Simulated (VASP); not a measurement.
# NaSc (Pm-3m) in VASP: notebook, part 2 of 2

VASP 6.6.1. The steps go on from the part before.

## 3. Single point, PBE

This run uses another cell than the first one, of 27.49 Å³/atom.

Contents of INCAR:

```
SYSTEM = NaSc
PREC = Accurate
ENCUT = 520
EDIFF = 1E-7
ISMEAR = 0
SIGMA = 0.1
LREAL = .FALSE.
LASPH = .TRUE.
NELM = 80
ALGO = Normal
ISIF = 2
LWAVE = .FALSE.
LCHARG = .FALSE.
GGA = PE
NBANDS = 16
```

Contents of KPOINTS:

```
regular mesh
0
G
  6 6 6
  0 0 0
```

Contents of POSCAR:

```
NaSc
1.0
    3.8025788947      0.0000000000      0.0000000000
    0.0000000000      3.8025788947      0.0000000000
    0.0000000000      0.0000000000      3.8025788947
Na Sc
1 1
Direct
    0.0000000000      0.0000000000      0.0000000000
    0.5000000000      0.5000000000      0.5000000000
```

Potentials or basis: VASP PAW PBE potentials, release 64 (Na_pv, Sc_sv).

Command:

```
$ cat potpaw_PBE.64/Na_pv/POTCAR potpaw_PBE.64/Sc_sv/POTCAR > POTCAR
$ mpirun -np 1 vasp_std > vasp.out
```

OUTCAR:

```text
SYSTEM = NaSc
   PREC = Accurate
   ENCUT = 520
   EDIFF = 1E-7
   ISMEAR = 0
   LREAL = .FALSE.
   LASPH = .TRUE.
   NELM = 80
   ISIF = 2
   GGA = PE

 ion  position               nearest neighbor table
   1  0.000  0.000  0.000-
   2  0.500  0.500  0.500-

  LATTYP: Found a simple cubic cell.
 ALAT       =     3.8025788947

  Lattice vectors:

 A1 = (   3.8025788947,   0.0000000000,   0.0000000000)
 A2 = (   0.0000000000,   3.8025788947,   0.0000000000)
 A3 = (   0.0000000000,   0.0000000000,   3.8025788947)

Analysis of symmetry for initial positions (statically):
=====================================================================
 Subroutine PRICEL returns:
 Original cell was already a primitive cell.

 Routine SETGRP: Setting up the symmetry group for a
 simple cubic supercell.

 Subroutine GETGRP returns: Found 48 space group operations
 (whereof 48 operations were pure point group operations)
 out of a pool of 48 trial point group operations.

The static configuration has the point symmetry O_h .

Analysis of symmetry for dynamics (positions and initial velocities):
=====================================================================
 Subroutine PRICEL returns:
 Original cell was already a primitive cell.

 Routine SETGRP: Setting up the symmetry group for a
 simple cubic supercell.

 Subroutine GETGRP returns: Found 48 space group operations
 (whereof 48 operations were pure point group operations)
 out of a pool of 48 trial point group operations.

The dynamic configuration has the point symmetry O_h .

 Subroutine INISYM returns: Found 48 space group operations
 (whereof 48 operations are pure point group operations),
 and found     1 'primitive' translations

----------------------------------------------------------------------------------------

                                     Primitive cell

  volume of cell :      54.9838
[... 101 lines left out ...]
   IALGO  =     38    algorithm
   IMIX   =      4    mixing-type and parameters
     AMIX     =   0.40;   BMIX     =  1.00
     AMIX_MAG =   1.60;   BMIX_MAG =  1.00
  volume/ion in A,a.u.               =      27.49       185.52
  Fermi-wavevector in a.u.,A,eV,Ry     =   1.128290  2.132159 17.320740  1.273038
  Thomas-Fermi vector in A             =   2.264980
   LORBIT       =      0    0 simple, 1 ext, 2 COOP (PROOUT), +10 PAW based schemes
   GGA     = PE    functional components
   LHFCALC =     F    Hartree Fock is set to
   AEXX    =    0.0000 exact exchange contribution
   IVDW    =     0    specifies the selected vdW correction
   LEPSILON=     F    determine dielectric tensor
   LRPA    =     F    only Hartree local field effects (RPA)
 non-spin polarized calculation
 Gauss-broadening in eV      SIGMA  =   0.10
  energy-cutoff  :      520.00
  volume of cell :       54.98
 maximum number of plane-waves:      1498
   NGX = 15   NGY = 15   NGZ = 15

 number of electron      17.9999990 magnetization

 Free energy of the ion-electron system (eV)
  ---------------------------------------------------
  ext. energy  EPLUGINS =         0.00000000
  ---------------------------------------------------
  free energy    TOTEN  =        -6.39704270 eV

  energy without entropy =       -6.37735972  energy(sigma->0) =       -6.38720121

 E-fermi :   2.1223     XC(G=0):  -8.4726

 val. band max:        2.1051842506   @ k =   0.1667   0.1667   0.0000
 cond. band min:       2.1730227416   @ k =   0.5000   0.3333   0.3333
 fundamental gap:      0.0678384910
 Fermi energy:         2.1222851651

 k-point     1 :       0.0000    0.0000    0.0000
  band No.  band energies     occupation
      1     -48.2797      2.00000
      2     -26.8681      2.00000
      3     -26.8681      2.00000
      4     -26.8681      2.00000
      5     -21.4939      2.00000
      6     -21.4939      2.00000
[... 357 lines left out ...]
      3     -26.9012      2.00000
      4     -26.9012      2.00000
      5     -21.5104      2.00000
      6     -21.5104      2.00000
[... 8 lines left out ...]
     15       4.8651      0.00000
     16       7.9721      0.00000

------------------------ aborting loop because EDIFF is reached ----------------------------------------

  FORCE on cell =-STRESS in cart. coord.  units (eV):
  Direction    XX          YY          ZZ          XY          YZ          ZX
  --------------------------------------------------------------------------------------
  -------------------------------------------------------------------------------------
  Total        0.1305691      0.1305691      0.1305691      0.0000000      0.0000000      0.0000000
  in kB        3.8046649      3.8046649      3.8046649      0.0000000      0.0000000      0.0000000
  external PRESSURE =       3.8046649 kB  Pullay stress =       0.0000000 kB

 VOLUME and BASIS-vectors are now :
 -----------------------------------------------------------------------------
  energy-cutoff  :      520.00
  volume of cell :       54.98
      direct lattice vectors                 reciprocal lattice vectors
     3.802578895  0.000000000  0.000000000     0.262979422  0.000000000  0.000000000
     0.000000000  3.802578895  0.000000000     0.000000000  0.262979422  0.000000000
     0.000000000  0.000000000  3.802578895     0.000000000  0.000000000  0.262979422

 POSITION                                       TOTAL-FORCE (eV/Angst)
 -----------------------------------------------------------------------------------
      0.00000      0.00000      0.00000         0.000000      0.000000      0.000000
      1.90129      1.90129      1.90129         0.000000      0.000000      0.000000
 -----------------------------------------------------------------------------------
    total drift:                                0.000000      0.000000      0.000000

  FREE ENERGIE OF THE ION-ELECTRON SYSTEM (eV)
  ---------------------------------------------------
  free  energy   TOTEN  =        -6.3970426992 eV

  energy  without entropy=       -6.3773597228  energy(sigma->0) =       -6.38720121
```

Run time: 20 s. Hardware: 1 thread of Intel Xeon 8259CL, shared host; peak memory 0.16 GiB.

What came out:

```
Free energy            : -6.3970 eV
Pressure               : 0.4 GPa
Band gap on the k mesh : zero (bands 9 and 10 overlap by 0.36 eV)
```

The gap in the log of VASP goes by the Fermi energy; the results here count the filled bands.